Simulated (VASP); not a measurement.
AsSe2:

```
As Se
1.0
     0.00000    4.02846    4.02846
     4.02846    0.00000    4.02846
     4.02846    4.02846    0.00000
As Se
2 4
Cartesian
  0.0000 0.0000 0.0000
  2.0142 2.0142 2.0142
  3.0213 5.0356 3.0213
  3.0213 3.0213 5.0356
  5.0356 3.0213 3.0213
  5.0356 5.0356 5.0356
```

The cell was generated, and may not be a known phase.

```yaml
Program: VASP 6.6.1
Task: relaxation of cell and atoms
Functional: PBE
Potentials_or_basis: VASP PAW PBE potentials, release 64 (As, Se)
Cutoff: 600 eV
k_mesh: 8 × 8 × 8
Occupations: gaussian, width 0.1 eV
Spin: no spin polarisation
```

At the start: pressure -1.5 GPa; volume 21.79 Å³/atom.

Where does the relaxation end?

Over 3 steps the energy falls by 2.3 meV/atom and the volume is 21.29 Å³/atom (-2.3 %); space group Fd-3m (No. 227, to 0.1 Å) before and after.

Step by step:
```
step  energy change (eV)  largest force (eV/Å)  pressure (GPa)  volume (Å³)
   1              0.0000                0.0000           -1.46       130.75
   2             -0.0133                0.0000            0.36       127.04
   3             -0.0140                0.0000            0.00       127.73
```

Final structure:
```yaml
crystal:
  lattice:
    - [0.00000, 3.99714, 3.99714]
    - [3.99714, 0.00000, 3.99714]
    - [3.99714, 3.99714, 0.00000]
  atoms:
    - { symbol: As, position: [0.00000, 0.00000, 0.00000] }
    - { symbol: As, position: [0.25000, 0.25000, 0.25000] }
    - { symbol: Se, position: [0.62500, 0.12500, 0.62500] }
    - { symbol: Se, position: [0.62500, 0.62500, 0.12500] }
    - { symbol: Se, position: [0.12500, 0.62500, 0.62500] }
    - { symbol: Se, position: [0.62500, 0.62500, 0.62500] }
```

Cost: the PBE cell relaxation behind this (6 atoms in its input) needed 3.7 min on one MPI rank of AMD EPYC 7R13 (Zen 3). Launch command: `mpirun -np 1 vasp_std > vasp.out`. The host was shared with other jobs.
